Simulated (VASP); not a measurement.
Here is a VASP 6.6.1 calculation.

The input INCAR:

```
SYSTEM = Te
ALGO     = Normal         ! electronic algorithm
EDIFF    = 1E-6           ! SCF threshold, eV
ENCUT    = 500            ! plane-wave cutoff, eV
GGA      = CA             ! functional
GGA_COMPAT= .False.      
ISIF     = 2              ! what is computed and relaxed
ISMEAR   = 0              ! smearing method
LASPH    = .True.         ! aspherical terms in the spheres
LCHARG   = .False.        ! write CHGCAR
LREAL    = .False.        ! projectors in reciprocal space
LWAVE    = .False.        ! write WAVECAR
NBANDS   = 9              ! bands
NELM     = 120            ! most SCF steps
PREC     = Accurate       ! precision mode
SIGMA    = 0.15           ! smearing width, eV
```

Contents of KPOINTS:

```
k-points
0
Gamma
  18 18 18
  0 0 0
```

File POSCAR:

```
Te
1.0
    2.3059043427      1.3313144930      1.6909537039
   -2.3059043427      1.3313144930      1.6909537039
    0.0000000000     -2.6626289859      1.6909537039
Te
1
Direct
    0.5000000000      0.5000000000      0.5000000000
```

Potentials or basis: VASP PAW LDA potentials, release 64 (Te).

Run with:

```console
$ cat potpaw_LDA.64/Te/POTCAR > POTCAR
$ mpirun -np 1 vasp_std > vasp.out
```

Q: What does it give for the band gap on the k mesh?

A: Zero (bands 3 and 4 overlap by 4.91 eV).

Q: Predict the pressure.

A: -1.2 GPa.

Stress tensor (GPa, compression positive):
```
-1.37  0.00  0.00
 0.00 -1.37  0.00
 0.00  0.00 -0.92
```

Caveat: spin-orbit coupling is left out, which moves the levels of the heavy elements.

Run time: the LDA single point behind this needed 48 s (wall time) on one MPI rank of Intel Xeon 8481C. The host was shared with other jobs, which can slow a run.
